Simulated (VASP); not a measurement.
A run of VASP 6.6.1:

Contents of INCAR:

```
ALGO = Normal
EDIFF = 1E-6
ENCUT = 500
GGA_COMPAT = F
ISIF = 2
ISMEAR = 0
LASPH = T
LCHARG = F
LREAL = F
LWAVE = F
NBANDS = 20
NELM = 120
PREC = Accurate
SIGMA = 0.05
```

KPOINTS

```
k-points
0
Gamma
  12 12 2
```

File POSCAR:

```
WS2
1.0
    3.1835163552      0.0000000000      0.0000000000
   -1.5917581776      2.7570060369      0.0000000000
    0.0000000000      0.0000000000     16.9505778900
W S
1 2
Direct
    0.3333333333      0.6666666667      0.0000000000
    0.7192196433      0.3718047823      0.9079994900
    0.6666666667      0.3333333333      0.0920005100
```

Potentials or basis: VASP PAW LDA potentials, release 64 (W_sv, S).

Launch:

```console
$ cat potpaw_LDA.64/W_sv/POTCAR potpaw_LDA.64/S/POTCAR > POTCAR
$ mpirun -np 1 vasp_std > vasp.out
```

Hardware: 1 thread of Intel(R) Xeon(R) 6975P-C (Granite Rapids), with other jobs on the host.

Q: How long does it take, and how much memory?

A: Wall time 3.7 min on 1 thread of Intel(R) Xeon(R) 6975P-C (Granite Rapids) (shared host), peak memory 0.49 GiB. Counts: scf iterations 21, k points 148.
